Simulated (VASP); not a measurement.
# In3As (Pm-3m) in VASP: single point with PBE

Aim: the single point of In3As with PBE.

Program: VASP 6.6.1. These are calculated values, not measurements. Logs are shortened: lines on timing, memory, paths and dates and some standing lists are left out, and cuts for length are marked.

### Step 1. The cell of the first run

It takes space group Pm-3m (No. 221, cubic). The conventional cell has a = 5.728 Å, b = 5.728 Å, c = 5.728 Å, α = 90.00°, β = 90.00°, γ = 90.00°. Within 3.8 Å of As (site symmetry m-3m) lie 6 In at 2.86 Å. Within 3.8 Å of In (site symmetry 4/mmm) lie 2 As at 2.86 Å.

### Step 2. Single point, PBE

The input, INCAR:

```
SYSTEM = In3As
PREC     = Accurate       ! precision mode
ENCUT    = 500            ! plane-wave cutoff, eV
EDIFF    = 1E-6           ! SCF threshold, eV
ISMEAR   = 0              ! smearing method
SIGMA    = 0.01           ! smearing width, eV
LREAL    = .FALSE.        ! projectors in reciprocal space
LASPH    = .TRUE.         ! aspherical terms in the spheres
NELM     = 120            ! most SCF steps
ALGO     = Normal         ! electronic algorithm
ISIF     = 2              ! what is computed and relaxed
LWAVE    = .FALSE.        ! write WAVECAR
LCHARG   = .TRUE.         ! write CHGCAR
GGA      = PE             ! functional
LELF     = .TRUE.         ! ELF
LVHAR    = .TRUE.       
NBANDS   = 30             ! bands
GGA_COMPAT= .FALSE.
```

The input, KPOINTS:

```
Automatic mesh
0
G
  4 4 4
  0 0 0
```

The input, POSCAR:

```
In3As
1.0
    5.7279378149      0.0000000000      0.0000000000
    0.0000000000      5.7279378149      0.0000000000
    0.0000000000      0.0000000000      5.7279378149
As In
1 3
Direct
    0.0000000000      0.0000000000      0.0000000000
    0.5000000000      0.0000000000      0.0000000000
    0.0000000000      0.0000000000      0.5000000000
    0.0000000000      0.5000000000      0.0000000000
```

Potentials or basis: VASP PAW PBE potentials, release 64 (As, In_d).

Started as:

```
cat potpaw_PBE.64/As/POTCAR potpaw_PBE.64/In_d/POTCAR > POTCAR
mpirun -np 1 vasp_std > vasp.out
```

OUTCAR:

```text
SYSTEM = In3As
   PREC = Accurate
   ENCUT = 500
   EDIFF = 1E-6
   ISMEAR = 0
   LREAL = .FALSE.
   LASPH = .TRUE.
   NELM = 120
   ISIF = 2
   GGA = PE

 ion  position               nearest neighbor table
   1  0.000  0.000  0.000-   2 2.86   3 2.86   4 2.86   3 2.86   4 2.86   2 2.86
   2  0.500  0.000  0.000-   1 2.86   1 2.86
   3  0.000  0.000  0.500-   1 2.86   1 2.86
   4  0.000  0.500  0.000-   1 2.86   1 2.86

  LATTYP: Found a simple cubic cell.
 ALAT       =     5.7279378149

  Lattice vectors:

 A1 = (   5.7279378149,   0.0000000000,   0.0000000000)
 A2 = (   0.0000000000,   5.7279378149,   0.0000000000)
 A3 = (   0.0000000000,   0.0000000000,   5.7279378149)

Analysis of symmetry for initial positions (statically):
=====================================================================
 Subroutine PRICEL returns:
 Original cell was already a primitive cell.

 Routine SETGRP: Setting up the symmetry group for a
 simple cubic supercell.

 Subroutine GETGRP returns: Found 48 space group operations
 (whereof 48 operations were pure point group operations)
 out of a pool of 48 trial point group operations.

The static configuration has the point symmetry O_h .

Analysis of symmetry for dynamics (positions and initial velocities):
=====================================================================
 Subroutine PRICEL returns:
 Original cell was already a primitive cell.

 Routine SETGRP: Setting up the symmetry group for a
 simple cubic supercell.

 Subroutine GETGRP returns: Found 48 space group operations
 (whereof 48 operations were pure point group operations)
 out of a pool of 48 trial point group operations.

The dynamic configuration has the point symmetry O_h .

 Subroutine INISYM returns: Found 48 space group operations
 (whereof 48 operations are pure point group operations),
 and found     1 'primitive' translations

----------------------------------------------------------------------------------------

                                     Primitive cell

  volume of cell :     187.9295

  direct lattice vectors                    reciprocal lattice vectors
     5.727937815  0.000000000  0.000000000     0.174582901  0.000000000  0.000000000
     0.000000000  5.727937815  0.000000000     0.000000000  0.174582901  0.000000000
     0.000000000  0.000000000  5.727937815     0.000000000  0.000000000  0.174582901

  length of vectors
     5.727937815  5.727937815  5.727937815     0.174582901  0.174582901  0.174582901
[... 70 lines left out ...]
   EDIFF  = 0.1E-05   stopping-criterion for ELM
   LREAL  =      F    real-space projection
   EDIFFG = 0.1E-04   stopping-criterion for IOM
   NSW    =      0    number of steps for IOM
   IBRION =     -1    ionic relax: 0-MD 1-quasi-New 2-CG
   NFREE  =      0    steps in history (QN), initial steepest desc. (CG)
   ISIF   =      2    stress and relaxation
   ISYM   =      2    0-nonsym 1-usesym 2-fastsym
   POTIM  = 0.5000    time-step for ionic-motion
   TEBEG  =    0.0;   TEEND  =   0.0 temperature during run
   PSTRESS=    0.0 pullay stress
   NELECT =      44.0000    total number of electrons
   NUPDOWN=      -1.0000    fix difference up-down
   EMIN   =  10.00;   EMAX   =-10.00  energy-range for DOS
   EFERMI =   0.00;   METHOD = LEGACY
   ISMEAR =     0;   SIGMA  =   0.01  broadening in eV -4-tet -1-fermi 0-gaus
   EFERMI_NEDOS =   21; number of points for ismear=-14 and -15
   IALGO  =     38    algorithm
   IMIX   =      4    mixing-type and parameters
     AMIX     =   0.40;   BMIX     =  1.00
     AMIX_MAG =   1.60;   BMIX_MAG =  1.00
  volume/ion in A,a.u.               =      46.98       317.05
  Fermi-wavevector in a.u.,A,eV,Ry     =   1.009007  1.906746 13.852020  1.018095
  Thomas-Fermi vector in A             =   2.141909
   LORBIT       =      0    0 simple, 1 ext, 2 COOP (PROOUT), +10 PAW based schemes
   GGA     = PE    functional components
   LHFCALC =     F    Hartree Fock is set to
   AEXX    =    0.0000 exact exchange contribution
   IVDW    =     0    specifies the selected vdW correction
   LEPSILON=     F    determine dielectric tensor
   LRPA    =     F    only Hartree local field effects (RPA)
 non-spin polarized calculation
 Gauss-broadening in eV      SIGMA  =   0.01
  energy-cutoff  :      500.00
  volume of cell :      187.93
 maximum number of plane-waves:      4801
 NGX is ok and might be reduce to    42

 number of electron      43.9999973 magnetization

 Free energy of the ion-electron system (eV)
  ---------------------------------------------------
  ext. energy  EPLUGINS =         0.00000000
  ---------------------------------------------------
  free energy    TOTEN  =       -10.54634420 eV

  energy without entropy =      -10.54634309  energy(sigma->0) =      -10.54634364

 E-fermi :   1.9874     XC(G=0):  -7.1096

 val. band max:        1.9598597253   @ k =   0.5000   0.2500   0.2500
 cond. band min:       2.0148433452   @ k =   0.5000   0.5000   0.2500
 fundamental gap:      0.0549836199
 Fermi energy:         1.9873515395

 k-point     1 :       0.0000    0.0000    0.0000
  band No.  band energies     occupation
      1     -12.6418      2.00000
      2     -12.4934      2.00000
      3     -12.4934      2.00000
      4     -12.4781      2.00000
      5     -12.4781      2.00000
      6     -12.4781      2.00000
[... 319 lines left out ...]
     29       5.4874      0.00000
     30       7.0779      0.00000

------------------------ aborting loop because EDIFF is reached ----------------------------------------

  FORCE on cell =-STRESS in cart. coord.  units (eV):
  Direction    XX          YY          ZZ          XY          YZ          ZX
  --------------------------------------------------------------------------------------
  -------------------------------------------------------------------------------------
  Total        0.0258177      0.0258177      0.0258177      0.0000000     -0.0000000      0.0000000
  in kB        0.2201071      0.2201071      0.2201071      0.0000000     -0.0000000      0.0000000
  external PRESSURE =       0.2201071 kB  Pullay stress =       0.0000000 kB

 VOLUME and BASIS-vectors are now :
 -----------------------------------------------------------------------------
  energy-cutoff  :      500.00
  volume of cell :      187.93
      direct lattice vectors                 reciprocal lattice vectors
     5.727937815  0.000000000  0.000000000     0.174582901  0.000000000  0.000000000
     0.000000000  5.727937815  0.000000000     0.000000000  0.174582901  0.000000000
     0.000000000  0.000000000  5.727937815     0.000000000  0.000000000  0.174582901

 POSITION                                       TOTAL-FORCE (eV/Angst)
 -----------------------------------------------------------------------------------
      0.00000      0.00000      0.00000         0.000000      0.000000      0.000000
      2.86397      0.00000      0.00000         0.000000      0.000000      0.000000
      0.00000      0.00000      2.86397         0.000000      0.000000      0.000000
      0.00000      2.86397      0.00000         0.000000      0.000000      0.000000
 -----------------------------------------------------------------------------------
    total drift:                                0.000000      0.000000     -0.000000

  FREE ENERGIE OF THE ION-ELECTRON SYSTEM (eV)
  ---------------------------------------------------
  free  energy   TOTEN  =       -10.5463441960 eV

  energy  without entropy=      -10.5463430917  energy(sigma->0) =      -10.54634364
```

OSZICAR:

```text
N       E                     dE             d eps       ncg     rms          rms(c)
DAV:   1     0.367903179421E+03    0.36790E+03   -0.19911E+04   600   0.149E+03
DAV:   2     0.239147034703E+02   -0.34399E+03   -0.33716E+03   618   0.376E+02
DAV:   3    -0.971692549571E+01   -0.33632E+02   -0.32979E+02   754   0.140E+02
DAV:   4    -0.110940938697E+02   -0.13772E+01   -0.13758E+01   672   0.338E+01
DAV:   5    -0.111616036228E+02   -0.67510E-01   -0.67506E-01   838   0.624E+00    0.393E+00
DAV:   6    -0.106177665766E+02    0.54384E+00   -0.10718E+00   706   0.577E+00    0.206E+00
DAV:   7    -0.105552729121E+02    0.62494E-01   -0.51624E-01   856   0.296E+00    0.794E-01
DAV:   8    -0.105478323958E+02    0.74405E-02   -0.52231E-02   756   0.151E+00    0.284E-01
DAV:   9    -0.105459712093E+02    0.18612E-02   -0.89755E-03   648   0.422E-01    0.174E-01
DAV:  10    -0.105460737553E+02   -0.10255E-03   -0.25343E-03   898   0.310E-01    0.113E-01
DAV:  11    -0.105462636625E+02   -0.18991E-03   -0.59727E-04   740   0.159E-01    0.226E-02
DAV:  12    -0.105462986059E+02   -0.34943E-04   -0.91902E-05   820   0.366E-02    0.226E-02
DAV:  13    -0.105463303244E+02   -0.31719E-04   -0.28690E-05   544   0.159E-02    0.153E-02
DAV:  14    -0.105463425006E+02   -0.12176E-04   -0.18554E-05   496   0.112E-02    0.912E-03
DAV:  15    -0.105463439781E+02   -0.14776E-05   -0.20433E-06   500   0.606E-03    0.153E-03
DAV:  16    -0.105463441960E+02   -0.21785E-06   -0.27376E-07   426   0.304E-03
   1 F= -.10546344E+02 E0= -.10546344E+02  d E =-.110423E-05
```

stdout:

```text
POSCAR found type information on POSCAR AsIn
 POSCAR found :  2 types and       4 ions
 scaLAPACK will be used
 LDA part: xc-table for (Slater+PW92), standard interpolation
 POSCAR, INCAR and KPOINTS ok, starting setup
 FFT: planning ... GRIDC
 FFT: planning ... GRID_SOFT
 FFT: planning ... GRID
 WAVECAR not read
 entering main loop
```

It took 68 s on 1 thread of Intel Xeon (Emerald Rapids), shared host; peak memory 0.28 GiB.

Results:

```yaml
Free_energy: -10.5463 eV
Pressure: 0.0 GPa
Band_gap_on_the_k_mesh: zero (bands 22 and 23 overlap by 1.58 eV)
```

Caveat: spin-orbit coupling is left out, which moves the levels of the heavy elements.

The gap in the log of VASP goes by the Fermi energy; the results here count the filled bands.